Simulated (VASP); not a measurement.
Wanted: the native input for a VASP 6.6.1 run.

```yaml
Task: single point
Functional: RPBE
Potentials_or_basis: VASP PAW PBE potentials, release 64 (Cr_pv)
Cutoff: 520 eV
k_mesh: 15 × 15 × 15
Occupations: fermi-dirac, width 0.1 eV
Spin: no spin polarisation
Dipole_correction: no
Further_INCAR_settings: ALGO = Normal; EDIFF = 1e-06; NBANDS = 12
```

The structure of Cr lies in POSCAR:

```
Cr
1.0
    2.2592348951      0.0000000000      0.0000000000
    0.0000000000      2.2592348951      0.0000000000
    0.0000000000      0.0000000000      2.2592348951
Cr
1
Direct
    0.0000000000      0.0000000000      0.0000000000
```

This cell differs from its parent crystal: volume scaled by 0.88.

One way to write it, as run:

INCAR

```
SYSTEM = Cr
PREC     = Accurate       ! precision mode
ENCUT    = 520            ! plane-wave cutoff, eV
EDIFF    = 1E-6           ! SCF threshold, eV
ISMEAR   = -1             ! smearing method
SIGMA    = 0.1            ! smearing width, eV
LREAL    = .False.        ! projectors in reciprocal space
LASPH    = .True.         ! aspherical terms in the spheres
NELM     = 80             ! most SCF steps
ALGO     = Normal         ! electronic algorithm
ISIF     = 2              ! what is computed and relaxed
LWAVE    = .False.        ! write WAVECAR
LCHARG   = .False.        ! write CHGCAR
GGA      = RP             ! functional
NBANDS   = 12             ! bands
```

KPOINTS

```
Automatic mesh
0
Gamma
  15 15 15
  0 0 0
```

Potentials or basis: VASP PAW PBE potentials, release 64 (Cr_pv).

Launch:

```bash
$ cat potpaw_PBE.64/Cr_pv/POTCAR > POTCAR
$ mpirun -np 1 vasp_std > vasp.out
```

Results of the run:

* Pressure: 30.2 GPa
* Band gap on the k mesh: zero (band 6 reaches 12.36 eV, above the bottom of band 7 at 10.39 eV)

Caveat: the PAW data sets were made with another functional, which shifts forces and pressure a little; the run has no spin polarisation.

Wall time 8 s on 1 thread of Intel(R) Xeon(R) 6975P-C (Granite Rapids) (shared host), peak memory 0.12 GiB.
